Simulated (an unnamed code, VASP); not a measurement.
## Te2Mo in VASP and in the unnamed code

POSCAR

```
Te2Mo
1.0
    3.5613614769      0.0000000000      0.0000000000
   -1.7806807384      3.0842295110      0.0000000000
    0.0000000000      0.0000000000     31.5341825584
Mo Te
1 2
Direct
    0.3333333333      0.6666666667      0.2854045759
    0.6666666667      0.3333333333      0.3421377290
    0.6666666667      0.3333333333      0.2286714228
```

Contents of INCAR.step1:

```
PREC = Accurate ; ENCUT = 520
EDIFF = 1E-5 ; ISMEAR = 0
SIGMA = 0.01 ; LREAL = F
LASPH = T ; NELM = 100
ALGO = Normal ; ISIF = 2
LWAVE = T ; LCHARG = F
LDIPOL = T ; IDIPOL = 3
DIPOL = 0.5 0.5 0.285 ; GGA = PE
NBANDS = 20
```

Contents of INCAR.step2:

```
PREC = Accurate ; ENCUT = 520
EDIFF = 1E-6 ; ISMEAR = 0
SIGMA = 0.01 ; LREAL = F
LASPH = T ; NELM = 100
ALGO = Normal ; ISIF = 2
LWAVE = F ; LCHARG = F
LDIPOL = T ; IDIPOL = 3
DIPOL = 0.5 0.5 0.285 ; GGA = PE
LHFCALC = T ; HFSCREEN = 0.2079
PRECFOCK = Normal ; ISTART = 1
NBANDS = 20
```

Contents of KPOINTS:

```
regular mesh
0
Gamma
  6 6 1
```

Input for the unnamed code:

```yaml
crystal:
  lattice:
    - [3.5613614769, 0.0, 0.0]
    - [-1.7806807384, 3.084229511, 0.0]
    - [0.0, 0.0, 31.5341825584]
  atoms:
    - { symbol: Mo, position: [0.3333333333, 0.6666666667, 0.2854045759] }
    - { symbol: Te, position: [0.6666666667, 0.3333333333, 0.342137729] }
    - { symbol: Te, position: [0.6666666667, 0.3333333333, 0.2286714228] }
  periodic: [true, true, false]
kpoints:
  mp_grid: { grid: [6, 6, 1] }
hamiltonian:
  xc: hse06
scf:
  occupations: { method: fixed }
  n_extra_bands: 4
output:
  forces: true
  stress: true
  eigenvalues: true
  write_density: true
  write_potential: true
  elf: true
  volumetric_format: npy
```

Alike in both runs: task single point; functional HSE06; k mesh 6 × 6 × 1; no spin polarisation.

|  | VASP | unnamed code |
| --- | --- | --- |
| version | VASP 6.6.1 | unnamed code |
| potentials or method | VASP PAW PBE potentials, release 64 (Mo_sv, Te) | plane waves, PAW |
| plane-wave cutoff (eV) | 520 | 420 |
| occupations | gaussian, width 0.01 eV | fixed |
| valence electrons in the cell | 26 | 46 |

|  | VASP | unnamed code | unnamed code less VASP |
| --- | --- | --- | --- |
| gap on the k mesh at the Fermi level (eV) | 1.45 | 1.45 | 0.000 |
| rms of the force components (eV/Å) | 0.144 | 0.134 | -0.0098 |

Atom by atom the forces differ by 0.010 eV/Å (rms over components). VASP's potentials hold 26 valence electrons a cell and the unnamed code's 46, so a difference there can come from the potentials and not from the codes. The unnamed code's warnings: stress exchange threshold loose, stress scf threshold loose.

Neither program's run includes spin-orbit coupling.

Time and hardware:

- unnamed code: 127 s of wall time on 4 threads of an Arm Neoverse N1, started by `dft run input.yaml --threads 4 --pin off --max-ram 4608MiB --backend cpu --events-out ev --progress --plain --runs-dir out`.

Each time is that of a single run on a shared host, so it is rough. A run may also have computed things that aren't shown. The unnamed code was a development build. These times show the scale of the cost.
